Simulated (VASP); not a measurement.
Input of a VASP 6.6.1 run:

The input INCAR:

```
ALGO = Normal ; EDIFF = 1E-6
ENCUT = 520 ; GGA = PE
ISIF = 2 ; ISMEAR = 0
LASPH = True ; LCHARG = False
LREAL = False ; LWAVE = False
NBANDS = 15 ; NELM = 100
PREC = Accurate ; SIGMA = 0.05
```

KPOINTS

```
k-points
0
Gamma
  8 8 8
```

File POSCAR:

```
RaTe
1.0
    0.0000000000      4.0938541671      4.0938541671
    4.0938541671      0.0000000000      4.0938541671
    4.0938541671      4.0938541671      0.0000000000
Ra Te
1 1
Direct
    0.0000000000      0.0000000000      0.0000000000
    0.2500000000      0.2500000000      0.2500000000
```

Potentials or basis: VASP PAW PBE potentials, release 64 (Ra_sv, Te).

Run with:

```bash
$ cat potpaw_PBE.64/Ra_sv/POTCAR potpaw_PBE.64/Te/POTCAR > POTCAR
$ mpirun -np 1 vasp_std > vasp.out
```

Q: Estimate the band gap on the k mesh.

A: 2.03 eV (least direct gap 2.43 eV).

Q: Estimate the pressure.

A: -0.8 GPa.

Caveat: spin-orbit coupling is left out, which moves the levels of the heavy elements. A k mesh can miss the band edges.

Time and hardware: the PBE single point behind this (2 atoms in its input) took 58 s (wall time) on one MPI rank of Intel Xeon Platinum 8375C (Ice Lake). The host was shared, so the time is rough.
